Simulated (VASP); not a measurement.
Here is a VASP 6.6.1 calculation.

INCAR

```
PREC = Accurate
ENCUT = 520
EDIFF = 1E-7
ISMEAR = -1
SIGMA = 0.05
LREAL = F
LASPH = T
NELM = 60
ALGO = Normal
ISIF = 2
LWAVE = F
LCHARG = T
LDIPOL = T
IDIPOL = 3
DIPOL = 0.5 0.5 0.500
GGA = PS
LELF = T
LVHAR = T
LVACPOTAV = T
NBANDS = 40
```

Contents of KPOINTS:

```
Automatic mesh
0
Gamma
  10 10 1
```

The input POSCAR:

```
Nb
1.0
    4.6281866187      0.0000000000      0.0000000000
   -2.3140933094      4.0081271852      0.0000000000
    0.0000000000      0.0000000000     19.7789000000
Nb
5
Direct
    0.8333333333      0.1666666667      0.4166031752
    0.1666666667      0.8333333333      0.4569632819
    0.5000000000      0.5000000000      0.5000003020
    0.8333333333      0.1666666667      0.5430365037
    0.1666666667      0.8333333333      0.5833967372
```

Potentials or basis: VASP PAW PBE potentials, release 64 (Nb_sv).

Launch:

```console
$ cat potpaw_PBE.64/Nb_sv/POTCAR > POTCAR
$ mpirun -np 1 vasp_std > vasp.out
```

(1) Predict the largest force.

(2) What does it give for the band gap on the k mesh?

## Answers

(1) 0.012 eV/Å.

(2) zero (an odd number of electrons rules out a gap without spin polarisation).

Caveat: the PAW data sets were made with another functional, which shifts forces and pressure a little.

Timing: the PBEsol single point behind this (5 atoms in its input) took 17 min on one MPI rank of Intel Xeon Platinum 8259CL (Skylake/Cascade Lake). The host was shared with other jobs, which can slow a run.
